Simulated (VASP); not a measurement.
PbO:

```
Pb O
1.0
     3.56646    0.00000    0.00000
    -1.78323    3.08864    0.00000
     0.00000    0.00000    6.47011
Pb O
2 2
Direct
  0.00000 0.00000 0.00000
  0.00000 0.00000 0.50000
  0.33333 0.66667 0.25000
  0.66667 0.33333 0.75000
```

Base run:

* Program: VASP 6.6.1
* Functional: r2SCAN
* Potentials or basis: VASP PAW PBE potentials, release 64 (Pb_d, O)
* Cutoff: 660 eV
* k mesh: 6 × 6 × 4
* Occupations: fermi-dirac, width 0.02 eV
* Spin: no spin polarisation

Its results: band gap on the k mesh 0.07 eV (least direct gap 0.37 eV); pressure 0.1 GPa.

Task: The run is repeated on the same cell with these changes: functional from r2SCAN to PBEsol; cutoff from 660 eV to 600 eV; k mesh from 6 × 6 × 4 to 3 × 3 × 3. What comes out?

Result: Band gap on the k mesh 0.31 eV (least direct gap 0.65 eV); pressure -2.1 GPa.

Several settings changed at once.

Caveats: some runs use coarse meshes; the PAW data sets were made with another functional, which shifts forces and pressure a little; spin-orbit coupling is left out, which moves the levels of the heavy elements.

A k mesh can miss the band edges.

Wall-clock times with 4 atoms in the input: PBEsol single point, 26 s on one MPI rank of Intel Xeon (Emerald Rapids); r2SCAN single point, 4.7 min on one MPI rank of Intel Xeon 8481C. Launch command: `mpirun -np 1 vasp_std > vasp.out`. This isn't a like-for-like benchmark. The hosts were shared with other jobs, which can slow a run.
